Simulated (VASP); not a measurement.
# Te2Mo in VASP: single point with PBEsol+D4

Aim: the single point of Te2Mo with PBEsol+D4.

Everything below comes from runs of VASP 6.6.1. Logs are shortened: lines on timing, memory, paths and dates and some standing lists are left out, and cuts for length are marked.

**1. The cell of the first run**

The cell holds a sheet with vacuum, 3 atoms: a = 3.520 Å, b = 3.520 Å, c = 17.620 Å, α = 90.00°, β = 90.00°, γ = 120.00°.

**2. Single point, PBEsol+D4**

File INCAR:

```
PREC = Accurate ; ENCUT = 400
EDIFF = 1E-6 ; ISMEAR = 0
SIGMA = 0.03 ; LREAL = False
LASPH = True ; NELM = 120
ALGO = Normal ; ISIF = 2
LWAVE = False ; LCHARG = False
LDIPOL = True ; IDIPOL = 3
DIPOL = 0.5 0.5 0.500 ; GGA = PS
IVDW = 13 ; NBANDS = 20
GGA_COMPAT = False ; NELMDL = -8
```

File KPOINTS:

```
regular mesh
0
Gamma
  12 12 1
```

File POSCAR:

```
Te2Mo
1.0
    3.5200000000      0.0000000000      0.0000000000
   -1.7600000000      3.0484094213      0.0000000000
    0.0000000000      0.0000000000     17.6200000000
Te Mo
2 1
Direct
    0.6666670000      0.3333330000      0.3972758229
    0.6666670000      0.3333330000      0.6027241771
    0.3333330000      0.6666670000      0.5000000000
```

Potentials or basis: VASP PAW PBE potentials, release 64 (Te, Mo_sv).

Launch:

```console
$ cat potpaw_PBE.64/Te/POTCAR potpaw_PBE.64/Mo_sv/POTCAR > POTCAR
$ mpirun -np 1 vasp_std > vasp.out
```

OUTCAR:

```text
PREC = Accurate
   ENCUT = 400
   EDIFF = 1E-6
   ISMEAR = 0
   LREAL = False
   LASPH = True
   NELM = 120
   ISIF = 2
   GGA = PS
   IVDW = 13
   NELMDL = -8

 ion  position               nearest neighbor table
   1  0.667  0.333  0.397-   3 2.72   3 2.72   3 2.72   2 3.62
   2  0.667  0.333  0.603-   3 2.72   3 2.72   3 2.72   1 3.62
   3  0.333  0.667  0.500-   1 2.72   2 2.72   1 2.72   2 2.72   1 2.72   2 2.72

  LATTYP: Found a hexagonal cell.
 ALAT       =     3.5200000000
 C/A-ratio  =     5.0056818182

  Lattice vectors:

 A1 = (   3.5200000000,   0.0000000000,   0.0000000000)
 A2 = (  -1.7600000000,   3.0484094213,   0.0000000000)
 A3 = (   0.0000000000,   0.0000000000,  17.6200000000)

Analysis of symmetry for initial positions (statically):
=====================================================================
 Subroutine PRICEL returns:
 Original cell was already a primitive cell.

 Routine SETGRP: Setting up the symmetry group for a
 hexagonal supercell.

 Subroutine GETGRP returns: Found 12 space group operations
 (whereof 12 operations were pure point group operations)
 out of a pool of 24 trial point group operations.

The static configuration has the point symmetry D_3h.

Analysis of symmetry for dynamics (positions and initial velocities):
=====================================================================
 Subroutine PRICEL returns:
 Original cell was already a primitive cell.

 Routine SETGRP: Setting up the symmetry group for a
 hexagonal supercell.

 Subroutine GETGRP returns: Found 12 space group operations
 (whereof 12 operations were pure point group operations)
 out of a pool of 24 trial point group operations.

The dynamic configuration has the point symmetry D_3h.

 Subroutine INISYM returns: Found 12 space group operations
 (whereof 12 operations are pure point group operations),
 and found     1 'primitive' translations

----------------------------------------------------------------------------------------

                                     Primitive cell

  volume of cell :     189.0697

  direct lattice vectors                    reciprocal lattice vectors
     3.520000000  0.000000000  0.000000000     0.284090909  0.164019963  0.000000000
    -1.760000000  3.048409421  0.000000000     0.000000000  0.328039926  0.000000000
     0.000000000  0.000000000 17.620000000     0.000000000  0.000000000  0.056753689

  length of vectors
     3.520000000  3.520000000 17.620000000     0.328039926  0.328039926  0.056753689

  position of ions in fractional coordinates (direct lattice)
     0.666667000  0.333333000  0.397275823
     0.666667000  0.333333000  0.602724177
     0.333333000  0.666667000  0.500000000

  ion indices of the primitive-cell ions
   primitive index   ion index
                 1           1
                 2           2
                 3           3

----------------------------------------------------------------------------------------

 KPOINTS: regular mesh

Automatic generation of k-mesh.
 Grid dimensions read from file:
 generate k-points for:   12   12    1

 Generating k-lattice:

  Cartesian coordinates                     Fractional coordinates (reciprocal lattice)
     0.023674242  0.013668330  0.000000000     0.083333333  0.000000000  0.000000000
     0.000000000  0.027336660  0.000000000     0.000000000  0.083333333  0.000000000
     0.000000000  0.000000000  0.056753689     0.000000000  0.000000000  1.000000000

  Length of vectors
     0.027336660  0.027336660  0.056753689

  Shift w.r.t. Gamma in fractional coordinates (k-lattice)
     0.000000000  0.000000000  0.000000000

 Subroutine IBZKPT returns following result:
 ===========================================

 Found     19 irreducible k-points:

 Following reciprocal coordinates:
            Coordinates               Weight
  0.000000  0.000000  0.000000      1.000000
  0.083333 -0.000000  0.000000      6.000000
  0.166667 -0.000000  0.000000      6.000000
  0.250000  0.000000  0.000000      6.000000
  0.333333 -0.000000  0.000000      6.000000
  0.416667 -0.000000  0.000000      6.000000
[... 11 lines left out ...]
  0.333333  0.250000  0.000000     12.000000
  0.333333  0.333333  0.000000      2.000000
   k-points           NKPTS =     19   k-points in BZ     NKDIM =     19   number of bands    NBANDS=     20
   number of dos      NEDOS =    301   number of ions     NIONS =      3
   total plane-waves  NPLWV =  69120
   dimension x,y,z NGX =    24 NGY =   24 NGZ =  120
   dimension x,y,z NGXF=    48 NGYF=   48 NGZF=  240
   ions per type =               2   1
   NGX,Y,Z   is equivalent  to a cutoff of  11.33, 11.33, 11.32 a.u.
   NGXF,Y,Z  is equivalent  to a cutoff of  22.67, 22.67, 22.64 a.u.
 SYSTEM =  unknown system
   PREC   = accura    normal or accurate (medium, high low for compatibility)
   ISTART =      0    job   : 0-new  1-cont  2-samecut
   ICHARG =      2    charge: 1-file 2-atom 10-const
   ISPIN  =      1    spin polarized calculation?
   LNONCOLLINEAR =      F non collinear calculations
   LSORBIT =      F    spin-orbit coupling
   LASPH  =      T    aspherical Exc in radial PAW
   ENCUT  =  400.0 eV  29.40 Ry    5.42 a.u.   5.74  5.74 28.73*2*pi/ulx,y,z
   NELM   =    120;   NELMIN=  2; NELMDL= -8     # of ELM steps
   EDIFF  = 0.1E-05   stopping-criterion for ELM
   LREAL  =      F    real-space projection
   EDIFFG = 0.1E-04   stopping-criterion for IOM
   NSW    =      0    number of steps for IOM
   IBRION =     -1    ionic relax: 0-MD 1-quasi-New 2-CG
   NFREE  =      0    steps in history (QN), initial steepest desc. (CG)
   ISIF   =      2    stress and relaxation
   ISYM   =      2    0-nonsym 1-usesym 2-fastsym
   POTIM  = 0.5000    time-step for ionic-motion
   TEBEG  =    0.0;   TEEND  =   0.0 temperature during run
   PSTRESS=    0.0 pullay stress
   NELECT =      26.0000    total number of electrons
   NUPDOWN=      -1.0000    fix difference up-down
   EMIN   =  10.00;   EMAX   =-10.00  energy-range for DOS
   EFERMI =   0.00;   METHOD = LEGACY
   ISMEAR =     0;   SIGMA  =   0.03  broadening in eV -4-tet -1-fermi 0-gaus
   EFERMI_NEDOS =   21; number of points for ismear=-14 and -15
   IALGO  =     38    algorithm
   IMIX   =      4    mixing-type and parameters
     AMIX     =   0.40;   BMIX     =  1.00
     AMIX_MAG =   1.60;   BMIX_MAG =  1.00
  volume/ion in A,a.u.               =      63.02       425.30
  Fermi-wavevector in a.u.,A,eV,Ry     =   0.845004  1.596826  9.714987  0.714031
  Thomas-Fermi vector in A             =   1.960123
   LORBIT       =      0    0 simple, 1 ext, 2 COOP (PROOUT), +10 PAW based schemes
   GGA     = PS    functional components
   LHFCALC =     F    Hartree Fock is set to
   AEXX    =    0.0000 exact exchange contribution
   IVDW    =    13    specifies the selected vdW correction
   LEPSILON=     F    determine dielectric tensor
   LRPA    =     F    only Hartree local field effects (RPA)
 non-spin polarized calculation
 Gauss-broadening in eV      SIGMA  =   0.03
  energy-cutoff  :      400.00
  volume of cell :      189.07
 maximum number of plane-waves:      3454
 NGX is ok and might be reduce to    24

 number of electron      26.0000001 magnetization

 dipolmoment           0.000000      0.000000     -0.000000 electrons x Angstroem

 Free energy of the ion-electron system (eV)
  ---------------------------------------------------
  ext. energy  EPLUGINS =         0.00000000
  ---------------------------------------------------
  free energy    TOTEN  =       -19.60569417 eV

  energy without entropy =      -19.60569417  energy(sigma->0) =      -19.60569417

 E-fermi :   0.4367     XC(G=0):  -4.7881

 val. band max:        0.1349751543   @ k =   0.3333   0.3333   0.0000
 cond. band min:       1.2831465837   @ k =   0.3333   0.3333   0.0000
 fundamental gap:      1.1481714294
 Fermi energy:         0.4366843889

 k-point     1 :       0.0000    0.0000    0.0000
  band No.  band energies     occupation
      1     -60.4279      2.00000
      2     -34.6262      2.00000
      3     -34.4909      2.00000
      4     -34.4909      2.00000
      5     -12.5332      2.00000
      6     -11.5858      2.00000
[... 12 lines left out ...]
     19       4.8720      0.00000
     20       5.6842      0.00000

 k-point     2 :       0.0833   -0.0000    0.0000
  band No.  band energies     occupation
      1     -60.4272      2.00000
      2     -34.6243      2.00000
      3     -34.4998      2.00000
      4     -34.4930      2.00000
      5     -12.4355      2.00000
      6     -11.5176      2.00000
[... 12 lines left out ...]
     19       4.9906      0.00000
     20       5.8618      0.00000

 k-point     3 :       0.1667   -0.0000    0.0000
  band No.  band energies     occupation
      1     -60.4255      2.00000
      2     -34.6190      2.00000
      3     -34.5238      2.00000
      4     -34.4987      2.00000
      5     -12.1514      2.00000
      6     -11.3199      2.00000
[... 12 lines left out ...]
     19       5.3300      0.00000
     20       6.1733      0.00000

 k-point     4 :       0.2500    0.0000    0.0000
  band No.  band energies     occupation
      1     -60.4230      2.00000
      2     -34.6117      2.00000
      3     -34.5562      2.00000
      4     -34.5063      2.00000
      5     -11.7116      2.00000
      6     -11.0160      2.00000
[... 314 lines left out ...]
 k-point    18 :       0.3333    0.2500    0.0000
  band No.  band energies     occupation
      1     -60.4173      2.00000
      2     -34.5985      2.00000
      3     -34.5947      2.00000
      4     -34.5581      2.00000
      5     -10.2761      2.00000
      6     -10.0449      2.00000
[... 12 lines left out ...]
     19       6.0831      0.00000
     20       7.2642      0.00000

 k-point    19 :       0.3333    0.3333    0.0000
  band No.  band energies     occupation
      1     -60.4169      2.00000
      2     -34.5937      2.00000
      3     -34.5893      2.00000
      4     -34.5726      2.00000
      5     -10.1758      2.00000
      6      -9.9746      2.00000
[... 12 lines left out ...]
     19       5.2434      0.00000
     20       7.4666      0.00000

------------------------ aborting loop because EDIFF is reached ----------------------------------------

 vacuum level on the upper side and lower side of the slab       (xc-potential included)        -0.166        -0.166

  DFT-D4 for vdW energy calculation

  Edisp (eV):   -0.66707

  FORCE on cell =-STRESS in cart. coord.  units (eV):
  Direction    XX          YY          ZZ          XY          YZ          ZX
  --------------------------------------------------------------------------------------
  -------------------------------------------------------------------------------------
  Total      -1.63901    -1.63901    -1.10061     0.00000     0.00000    -0.00000
  in kB     -13.88902   -13.88902    -9.32658     0.00000     0.00000    -0.00000
  external pressure =      -12.37 kB  Pullay stress =        0.00 kB

 VOLUME and BASIS-vectors are now :
 -----------------------------------------------------------------------------
  energy-cutoff  :      400.00
  volume of cell :      189.07
      direct lattice vectors                 reciprocal lattice vectors
     3.520000000  0.000000000  0.000000000     0.284090909  0.164019963  0.000000000
    -1.760000000  3.048409421  0.000000000     0.000000000  0.328039926  0.000000000
     0.000000000  0.000000000 17.620000000     0.000000000  0.000000000  0.056753689

 POSITION                                       TOTAL-FORCE (eV/Angst)
 -----------------------------------------------------------------------------------
      1.76000      1.01614      7.00000         0.000000      0.000000      0.275524
      1.76000      1.01614     10.62000         0.000000      0.000000     -0.275524
     -0.00000      2.03227      8.81000        -0.000000     -0.000000      0.000000
 -----------------------------------------------------------------------------------
    total drift:                                0.002549     -0.001472      0.000000

  FREE ENERGIE OF THE ION-ELECTRON SYSTEM (eV)
  ---------------------------------------------------
  free  energy   TOTEN  =       -20.2727656475 eV

  energy  without entropy=      -20.2727656475  energy(sigma->0) =      -20.27276565

 vacuum level on the upper side and lower side of the slab         4.950         4.950
```

Wall time 63 s (1 thread of Intel Xeon 8481C, shared host); peak memory 0.26 GiB.

Results:

```yaml
Free_energy: -20.2728 eV
Largest_force: 0.276 eV/Å
Band_gap_on_the_k_mesh: 1.15 eV
Dispersion_energy_per_atom: -0.222 eV
```

Forces in eV/Å, atoms in the order of the input:
```
Te   0.000  0.000  0.276
Te   0.000  0.000 -0.276
Mo   0.000  0.000  0.000
```

Caveat: the PAW data sets were made with another functional, which shifts forces and pressure a little; spin-orbit coupling is left out, which moves the levels of the heavy elements.
